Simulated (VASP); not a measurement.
Here is a VASP 6.6.1 calculation.

File POSCAR:

```
Cs
1.0
    3.0190110000     -4.3381320000      0.0000000000
    3.0190110000      4.3381320000      0.0000000000
   -2.5749360000      0.0000000000      4.4138870000
Cs
1
Direct
    0.0000000000      0.0000000000      0.5000000000
```

INCAR.step1

```
SYSTEM = Cs
  ALGO = Normal
  EDIFF = 1E-6
  ENCUT = 400
  GGA = PE
  GGA_COMPAT = .False.
  ISIF = 2
  ISMEAR = 0
  IVDW = 12
  LASPH = .True.
  LCHARG = .True.
  LORBIT = 11
  LREAL = .False.
  LWAVE = .False.
  NBANDS = 10
  NEDOS = 2001
  NELM = 120
  PREC = Accurate
  SIGMA = 0.1
```

KPOINTS.step1

```
k-points
0
Gamma
  4 4 4
  0 0 0
```

Contents of INCAR.step2:

```
SYSTEM = Cs
  ALGO = Normal
  EDIFF = 1E-6
  ENCUT = 400
  GGA = PE
  GGA_COMPAT = .False.
  ICHARG = 11
  ISIF = 2
  ISMEAR = -5
  IVDW = 12
  LASPH = .True.
  LCHARG = .False.
  LORBIT = 10
  LREAL = .False.
  LWAVE = .False.
  NBANDS = 10
  NEDOS = 2001
  NELM = 120
  PREC = Accurate
  SIGMA = 0.1
```

The input KPOINTS.step2:

```
k-points
0
Gamma
  6 6 6
  0 0 0
```

Potentials or basis: VASP PAW PBE potentials, release 64 (Cs_sv).

Run with:

```sh
$ cat potpaw_PBE.64/Cs_sv/POTCAR > POTCAR
$ cp INCAR.step1 INCAR
$ cp KPOINTS.step1 KPOINTS
$ mpirun -np 1 vasp_std > vasp.out
$ cp INCAR.step2 INCAR
$ cp KPOINTS.step2 KPOINTS
$ mpirun -np 1 vasp_std > vasp.out
```

(1) Predict the dispersion energy per atom.

Answers

(1) -0.088 eV.

Time and hardware: the VASP run behind this took 36 s on one MPI rank of AMD EPYC 7R13 (Zen 3). The host was shared, so the time is rough.
